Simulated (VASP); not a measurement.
A run of VASP 6.6.1:

Contents of INCAR:

```
SYSTEM = Fe
  PREC = Accurate
  ENCUT = 520
  EDIFF = 1E-6
  ISMEAR = -1
  SIGMA = 0.03
  LREAL = .FALSE.
  LASPH = .TRUE.
  NELM = 150
  ALGO = Normal
  ISIF = 2
  LWAVE = .FALSE.
  LCHARG = .FALSE.
  ISPIN = 2
  MAGMOM = 3 3
  LORBIT = 11
  LMAXMIX = 4
  GGA = PE
  NBANDS = 19
```

The input KPOINTS:

```
Automatic mesh
0
G
  13 13 13
  0 0 0
```

POSCAR

```
Fe
1.0
    0.0000000000      2.4522840235      2.4522840235
    2.4522840235      0.0000000000      2.4522840235
    2.4522840235      2.4522840235      0.0000000000
Fe
2
Direct
    0.0000000000      0.0000000000      0.0000000000
    0.2500000000      0.2500000000      0.2500000000
```

Potentials or basis: VASP PAW PBE potentials, release 64 (Fe).

Launch:

```bash
$ cat potpaw_PBE.64/Fe/POTCAR > POTCAR
$ mpirun -np 1 vasp_std > vasp.out
```

Hardware: 1 thread of Intel(R) Xeon(R) Platinum 8259CL CPU @ 2.50GHz (Skylake/Cascade Lake) (shared host).

Question: Estimate the wall time of this run.

Answer: Run time: 91 s on 1 thread of Intel(R) Xeon(R) Platinum 8259CL CPU @ 2.50GHz (Skylake/Cascade Lake), with other jobs on the host, peak memory 0.21 GiB. Counts: scf iterations 14, k points 84.
